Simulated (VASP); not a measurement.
# Bi (Im-3m) in VASP: notebook

Runs on Bi. Level: PBEsol. Tasks: single point, relaxation of cell and atoms.

Program: VASP 6.6.1. These are calculated values, not measurements. Logs are shortened: lines on timing, memory, paths and dates and some standing lists are left out, and cuts for length are marked.

## Step 1: The cell of the first run

Symmetry: Im-3m, No. 229, cubic system. Conventional cell: a = 3.873 Å, b = 3.873 Å, c = 3.873 Å, α = 90.00°, β = 90.00°, γ = 90.00°. Within 4.4 Å of Bi (site symmetry m-3m) lie 14 Bi at 3.35 to 3.87 Å.

This isn't the form of Bi at room conditions, which is rhombohedral.

## Step 2: Single point, PBEsol (29.05 Å³/atom)

The input, INCAR:

```
PREC     = Accurate       # precision mode
ENCUT    = 500            # plane-wave cutoff, eV
EDIFF    = 1E-6           # SCF threshold, eV
ISMEAR   = 0              # smearing method
SIGMA    = 0.1            # smearing width, eV
LREAL    = F              # projectors in reciprocal space
LASPH    = T              # aspherical terms in the spheres
NELM     = 120            # most SCF steps
ALGO     = Normal         # electronic algorithm
ISIF     = 2              # what is computed and relaxed
LWAVE    = F              # write WAVECAR
LCHARG   = F              # write CHGCAR
GGA      = PS             # functional
NBANDS   = 14             # bands
GGA_COMPAT= F
```

The input, KPOINTS:

```
Automatic mesh
0
Gamma
  16 16 16
```

The input, POSCAR:

```
Bi
1.0
   -1.9366094971      1.9366094971      1.9366094971
    1.9366094971     -1.9366094971      1.9366094971
    1.9366094971      1.9366094971     -1.9366094971
Bi
1
Direct
    0.0000000000      0.0000000000      0.0000000000
```

Potentials or basis: VASP PAW PBE potentials, release 64 (Bi_d).

Command:

```
> cat potpaw_PBE.64/Bi_d/POTCAR > POTCAR
> mpirun -np 1 vasp_std > vasp.out
```

OUTCAR:

```text
PREC = Accurate
   ENCUT = 500
   EDIFF = 1E-6
   ISMEAR = 0
   LREAL = F
   LASPH = T
   NELM = 120
   ISIF = 2
   GGA = PS

 ion  position               nearest neighbor table
   1  0.000  0.000  0.000-

  LATTYP: Found a body centered cubic cell.
 ALAT       =     3.8732189942

  Lattice vectors:

 A1 = (  -1.9366094971,   1.9366094971,   1.9366094971)
 A2 = (   1.9366094971,  -1.9366094971,   1.9366094971)
 A3 = (   1.9366094971,   1.9366094971,  -1.9366094971)

Analysis of symmetry for initial positions (statically):
=====================================================================
 Subroutine PRICEL returns:
 Original cell was already a primitive cell.

 Routine SETGRP: Setting up the symmetry group for a
 body centered cubic supercell.

 Subroutine GETGRP returns: Found 48 space group operations
 (whereof 48 operations were pure point group operations)
 out of a pool of 48 trial point group operations.

The static configuration has the point symmetry O_h .

Analysis of symmetry for dynamics (positions and initial velocities):
=====================================================================
 Subroutine PRICEL returns:
 Original cell was already a primitive cell.

 Routine SETGRP: Setting up the symmetry group for a
 body centered cubic supercell.

 Subroutine GETGRP returns: Found 48 space group operations
 (whereof 48 operations were pure point group operations)
 out of a pool of 48 trial point group operations.

The dynamic configuration has the point symmetry O_h .

 Subroutine INISYM returns: Found 48 space group operations
 (whereof 48 operations are pure point group operations),
 and found     1 'primitive' translations

----------------------------------------------------------------------------------------

                                     Primitive cell

  volume of cell :      29.0527

  direct lattice vectors                    reciprocal lattice vectors
    -1.936609497  1.936609497  1.936609497     0.000000000  0.258183181  0.258183181
     1.936609497 -1.936609497  1.936609497     0.258183181  0.000000000  0.258183181
     1.936609497  1.936609497 -1.936609497     0.258183181  0.258183181  0.000000000

  length of vectors
     3.354306043  3.354306043  3.354306043     0.365126156  0.365126156  0.365126156

  position of ions in fractional coordinates (direct lattice)
     0.000000000  0.000000000  0.000000000

  ion indices of the primitive-cell ions
   primitive index   ion index
                 1           1

----------------------------------------------------------------------------------------

 KPOINTS: Automatic mesh

Automatic generation of k-mesh.
 Grid dimensions read from file:
 generate k-points for:   16   16   16

 Generating k-lattice:

  Cartesian coordinates                     Fractional coordinates (reciprocal lattice)
     0.000000000  0.016136449  0.016136449     0.062500000  0.000000000  0.000000000
     0.016136449  0.000000000  0.016136449     0.000000000  0.062500000  0.000000000
     0.016136449  0.016136449  0.000000000     0.000000000  0.000000000  0.062500000

  Length of vectors
     0.022820385  0.022820385  0.022820385

  Shift w.r.t. Gamma in fractional coordinates (k-lattice)
     0.000000000  0.000000000  0.000000000

 Subroutine IBZKPT returns following result:
 ===========================================

 Found    145 irreducible k-points:

 Following reciprocal coordinates:
            Coordinates               Weight
  0.000000  0.000000  0.000000      1.000000
  0.062500  0.000000  0.000000     12.000000
  0.125000  0.000000  0.000000     12.000000
  0.187500  0.000000  0.000000     12.000000
  0.250000  0.000000  0.000000     12.000000
  0.312500  0.000000  0.000000     12.000000
[... 16 lines left out ...]
  0.187500  0.187500  0.000000     24.000000
  0.250000  0.187500  0.000000     48.000000
 [... further k-points ...]
   k-points           NKPTS =    145   k-points in BZ     NKDIM =    145   number of bands    NBANDS=     14
   number of dos      NEDOS =    301   number of ions     NIONS =      1
   total plane-waves  NPLWV =  13824
   dimension x,y,z NGX =    24 NGY =   24 NGZ =   24
   dimension x,y,z NGXF=    48 NGYF=   48 NGZF=   48
   ions per type =               1
   NGX,Y,Z   is equivalent  to a cutoff of  11.89, 11.89, 11.89 a.u.
   NGXF,Y,Z  is equivalent  to a cutoff of  23.79, 23.79, 23.79 a.u.
 SYSTEM =  unknown system
   PREC   = accura    normal or accurate (medium, high low for compatibility)
   ISTART =      0    job   : 0-new  1-cont  2-samecut
   ICHARG =      2    charge: 1-file 2-atom 10-const
   ISPIN  =      1    spin polarized calculation?
   LNONCOLLINEAR =      F non collinear calculations
   LSORBIT =      F    spin-orbit coupling
   LASPH  =      T    aspherical Exc in radial PAW
   ENCUT  =  500.0 eV  36.75 Ry    6.06 a.u.   6.12  6.12  6.12*2*pi/ulx,y,z
   NELM   =    120;   NELMIN=  2; NELMDL= -5     # of ELM steps
   EDIFF  = 0.1E-05   stopping-criterion for ELM
   LREAL  =      F    real-space projection
   EDIFFG = 0.1E-04   stopping-criterion for IOM
   NSW    =      0    number of steps for IOM
   IBRION =     -1    ionic relax: 0-MD 1-quasi-New 2-CG
   NFREE  =      0    steps in history (QN), initial steepest desc. (CG)
   ISIF   =      2    stress and relaxation
   ISYM   =      2    0-nonsym 1-usesym 2-fastsym
   POTIM  = 0.5000    time-step for ionic-motion
   TEBEG  =    0.0;   TEEND  =   0.0 temperature during run
   PSTRESS=    0.0 pullay stress
   NELECT =      15.0000    total number of electrons
   NUPDOWN=      -1.0000    fix difference up-down
   EMIN   =  10.00;   EMAX   =-10.00  energy-range for DOS
   EFERMI =   0.00;   METHOD = LEGACY
   ISMEAR =     0;   SIGMA  =   0.10  broadening in eV -4-tet -1-fermi 0-gaus
   EFERMI_NEDOS =   21; number of points for ismear=-14 and -15
   IALGO  =     38    algorithm
   IMIX   =      4    mixing-type and parameters
     AMIX     =   0.40;   BMIX     =  1.00
     AMIX_MAG =   1.60;   BMIX_MAG =  1.00
  volume/ion in A,a.u.               =      29.05       196.06
  Fermi-wavevector in a.u.,A,eV,Ry     =   1.313338  2.481849 23.468102  1.724857
  Thomas-Fermi vector in A             =   2.443668
   LORBIT       =      0    0 simple, 1 ext, 2 COOP (PROOUT), +10 PAW based schemes
   GGA     = PS    functional components
   LHFCALC =     F    Hartree Fock is set to
   AEXX    =    0.0000 exact exchange contribution
   IVDW    =     0    specifies the selected vdW correction
   LEPSILON=     F    determine dielectric tensor
   LRPA    =     F    only Hartree local field effects (RPA)
 non-spin polarized calculation
 Gauss-broadening in eV      SIGMA  =   0.10
  energy-cutoff  :      500.00
  volume of cell :       29.05
 maximum number of plane-waves:       749
   NGX = 13   NGY = 13   NGZ = 13

 number of electron      15.0000002 magnetization

 Free energy of the ion-electron system (eV)
  ---------------------------------------------------
  ext. energy  EPLUGINS =         0.00000000
  ---------------------------------------------------
  free energy    TOTEN  =        -4.21428197 eV

  energy without entropy =       -4.21125584  energy(sigma->0) =       -4.21276890

 E-fermi :   8.6131     XC(G=0): -10.7715

 val. band max:        8.5873364820   @ k =  -0.1875   0.2500   0.1250
 cond. band min:       8.6177939978   @ k =   0.3125   0.1250   0.0625
 fundamental gap:      0.0304575157
 Fermi energy:         8.6130892003

 k-point     1 :       0.0000    0.0000    0.0000
  band No.  band energies     occupation
      1     -14.3828      2.00000
      2     -14.3828      2.00000
      3     -14.3828      2.00000
      4     -14.2202      2.00000
      5     -14.2202      2.00000
      6      -5.4027      2.00000
      7      14.2593      0.00000
      8      14.2593      0.00000
      9      14.2593      0.00000
     10      18.6559      0.00000
     11      19.1165      0.00000
     12      19.1165      0.00000
     13      19.1165      0.00000
     14      20.7760      0.00000

 k-point     2 :       0.0625    0.0000    0.0000
  band No.  band energies     occupation
      1     -14.3848      2.00000
      2     -14.3797      2.00000
      3     -14.3730      2.00000
      4     -14.2226      2.00000
      5     -14.2207      2.00000
      6      -5.3251      2.00000
      7      13.4133      0.00000
      8      14.0044      0.00000
      9      14.1791      0.00000
     10      18.3855      0.00000
     11      18.7759      0.00000
     12      19.0038      0.00000
     13      19.2952      0.00000
     14      21.1195      0.00000

 k-point     3 :       0.1250    0.0000    0.0000
  band No.  band energies     occupation
      1     -14.3905      2.00000
      2     -14.3711      2.00000
      3     -14.3449      2.00000
      4     -14.2288      2.00000
      5     -14.2216      2.00000
      6      -5.0934      2.00000
      7      11.6889      0.00000
      8      13.3789      0.00000
      9      13.9455      0.00000
     10      17.3969      0.00000
     11      18.1928      0.00000
     12      18.8878      0.00000
     13      20.2550      0.00000
     14      21.9853      0.00000
[... 324 lines left out ...]
 k-point    23 :       0.1875    0.1875    0.0000
  band No.  band energies     occupation
      1     -14.3974      2.00000
      2     -14.3455      2.00000
      3     -14.2485      2.00000
      4     -14.2333      2.00000
      5     -14.2026      2.00000
      6      -3.4103      2.00000
      7       6.6141      2.00000
      8       9.4006      0.00000
      9      12.0819      0.00000
     10      17.0247      0.00000
     11      17.8409      0.00000
     12      20.4786      0.00000
     13      21.8160      0.00000
     14      23.3913      0.00000

 k-point    24 :       0.2500    0.1875    0.0000
  band No.  band energies     occupation
      1     -14.4004      2.00000
      2     -14.3344      2.00000
      3     -14.2457      2.00000
      4     -14.2368      2.00000
      5     -14.1773      2.00000
      6      -2.7729      2.00000
      7       5.4929      2.00000
      8       8.4575      1.97218
      9      11.7174      0.00000
     10      16.8806      0.00000
     11      18.2747      0.00000
     12      20.6396      0.00000
     13      22.9285      0.00000
     14      23.1389      0.00000

 [... further k-points ...]
[... 5 lines left out ...]
  --------------------------------------------------------------------------------------
  -------------------------------------------------------------------------------------
  Total        0.3457360      0.3457360      0.3457360      0.0000000      0.0000000      0.0000000
  in kB       19.0664143     19.0664143     19.0664143      0.0000000      0.0000000      0.0000000
  external PRESSURE =      19.0664143 kB  Pullay stress =       0.0000000 kB

 VOLUME and BASIS-vectors are now :
 -----------------------------------------------------------------------------
  energy-cutoff  :      500.00
  volume of cell :       29.05
      direct lattice vectors                 reciprocal lattice vectors
    -1.936609497  1.936609497  1.936609497     0.000000000  0.258183181  0.258183181
     1.936609497 -1.936609497  1.936609497     0.258183181  0.000000000  0.258183181
     1.936609497  1.936609497 -1.936609497     0.258183181  0.258183181  0.000000000

 POSITION                                       TOTAL-FORCE (eV/Angst)
 -----------------------------------------------------------------------------------
      0.00000      0.00000      0.00000        -0.000000     -0.000000      0.000000
 -----------------------------------------------------------------------------------
    total drift:                                0.000000      0.000000      0.000000

  FREE ENERGIE OF THE ION-ELECTRON SYSTEM (eV)
  ---------------------------------------------------
  free  energy   TOTEN  =        -4.2142819664 eV

  energy  without entropy=       -4.2112558352  energy(sigma->0) =       -4.21276890
```

It took 20 s on 1 thread of Intel Xeon 8481C, shared host; peak memory 0.17 GiB.

Results:

```yaml
Free_energy: -4.2143 eV
Pressure: 1.9 GPa
Band_gap_on_the_k_mesh: zero (an odd number of electrons rules out a gap without spin polarisation)
```

Caveat: the PAW data sets were made with another functional, which shifts forces and pressure a little; spin-orbit coupling is left out, which moves the levels of the heavy elements.

## Step 3: Relaxation of cell and atoms, PBEsol

This run uses another cell than the first one, of 29.95 Å³/atom.

The input, INCAR:

```
PREC     = Accurate       # precision mode
ENCUT    = 500            # plane-wave cutoff, eV
EDIFF    = 1E-7           # SCF threshold, eV
ISMEAR   = -1             # smearing method
SIGMA    = 0.15           # smearing width, eV
LREAL    = False          # projectors in reciprocal space
LASPH    = True           # aspherical terms in the spheres
NELM     = 120            # most SCF steps
ALGO     = Normal         # electronic algorithm
ISIF     = 3              # what is computed and relaxed
LWAVE    = False          # write WAVECAR
LCHARG   = False          # write CHGCAR
GGA      = PS             # functional
IBRION   = 2              # ionic algorithm
NSW      = 80             # ionic steps
EDIFFG   = -0.001         # ionic threshold
GGA_COMPAT= False        
NELMIN   = 4
```

The input, KPOINTS:

```
regular mesh
0
Gamma
  16 16 16
```

The input, POSCAR:

```
Bi
1.0
   -1.9563721834      1.9563721834      1.9563721834
    1.9563721834     -1.9563721834      1.9563721834
    1.9563721834      1.9563721834     -1.9563721834
Bi
1
Direct
    0.0000000000      0.0000000000      0.0000000000
```

Potentials or basis: VASP PAW PBE potentials, release 64 (Bi_d).

Command:

```
> cat potpaw_PBE.64/Bi_d/POTCAR > POTCAR
> mpirun -np 1 vasp_std > vasp.out
```

Wall time 1.7 min (1 thread of Intel Xeon 8481C, shared host); peak memory 0.19 GiB.

The run converged. Its results:

```
Free energy                           : -4.2428 eV
Relaxed volume                        : 30.02 Å³/atom
Relaxed cell                          : a = 3.391 Å, b = 3.391 Å, c = 3.391 Å, α = 109.47°, β = 109.47°, γ = 109.47°
Space group after relaxing (to 0.1 Å) : Im-3m (No. 229)
Energy gained by relaxing             : 0.0 meV/atom
Ionic steps                           : 3
Pressure after relaxing               : 0.0 GPa
Band gap on the k mesh                : zero (an odd number of electrons rules out a gap without spin polarisation)
```

Final structure:
```xyz
1
Lattice="-1.9580 1.9580 1.9580 1.9580 -1.9580 1.9580 1.9580 1.9580 -1.9580" Properties=species:S:1:pos:R:3 pbc="T T T"
Bi    0.0000    0.0000    0.0000
```

Levels at points of the mesh, in eV from the Fermi level:
```csv
k point,band 3,band 4,band 5,band 6,band 7,band 8,band 9,band 10,band 11
"(0.00, 0.00, 0.00)",-22.97,-22.82,-22.82,-13.78,5.39,5.39,5.39,9.58,10.49
"(0.50, 0.00, 0.00)",-22.83,-22.83,-22.73,-10.52,-5.28,1.65,3.56,6.10,7.67
"(0.50, 0.50, 0.50)",-22.75,-22.75,-22.75,-8.25,-1.88,-1.88,-1.88,3.49,3.49
```

Caveat: the PAW data sets were made with another functional, which shifts forces and pressure a little; spin-orbit coupling is left out, which moves the levels of the heavy elements.

The gap in the log of VASP goes by the Fermi energy; the results here count the filled bands.